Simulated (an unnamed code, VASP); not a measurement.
**Y: VASP beside the unnamed code**

File INCAR:

```
PREC = Accurate
ENCUT = 500
EDIFF = 1E-6
ISMEAR = 0
SIGMA = 0.1
LREAL = False
LASPH = True
NELM = 120
ALGO = Normal
ISIF = 2
LWAVE = False
LCHARG = False
GGA = PE
NBANDS = 18
GGA_COMPAT = False
```

The input KPOINTS:

```
regular mesh
0
Gamma
  6 6 6
```

The input POSCAR:

```
Y
1.0
    2.2188660377      1.2810629042      4.1146210402
   -2.2188660377      1.2810629042      4.1146210402
    0.0000000000     -2.5621258083      4.1146210402
Y
2
Direct
    0.2275400000      0.2275400000      0.2275400000
    0.7724600000      0.7724600000      0.7724600000
```

Input for the unnamed code:

```yaml
crystal:
  lattice:
    - [2.2188660377, 1.2810629042, 4.1146210402]
    - [-2.2188660377, 1.2810629042, 4.1146210402]
    - [0.0, -2.5621258083, 4.1146210402]
  atoms:
    - { symbol: "Y", position: [0.22754, 0.22754, 0.22754] }
    - { symbol: "Y", position: [0.77246, 0.77246, 0.77246] }
basis:
  ecutwfc: 420
kpoints:
  mp_grid: { grid: [6, 6, 6] }
hamiltonian:
  xc: pbe
scf:
  occupations: { method: gaussian, width: 0.1 }
  lower_state_search: "off"
output:
  forces: true
  stress: true
  eigenvalues: true
```

Alike in both runs: task single point; functional PBE; k mesh 6 × 6 × 6; occupations gaussian, width 0.1 eV; no spin polarisation.

```csv
,VASP,unnamed code
version,VASP 6.6.1,unnamed code
potentials or method,"VASP PAW PBE potentials, release 64 (Y_sv)","scalar-relativistic, plane waves, PAW"
plane-wave cutoff (eV),500,420
valence electrons in the cell,22,22
```

The unnamed code gave:

| Item | Value |
| --- | --- |
| gap on the k mesh at the Fermi level (eV) | none |
| pressure (GPa) | -0.3 |
| traceless stress, the component that is largest in VASP (GPa) | -1.84 |
| rms of the force components (eV/Å) | 1.146 |

Question: Estimate VASP's values.

Answer: gap on the k mesh at the Fermi level (eV): none; pressure (GPa): -0.3; traceless stress, the component that is largest in VASP (GPa): -1.84; rms of the force components (eV/Å): 1.156.

Atom by atom the forces differ by 0.010 eV/Å (rms over components). A gap of «none» marks a metal or a gap that the smearing closes. With one functional, cell and mesh, what is left measures potentials, basis and numerics.
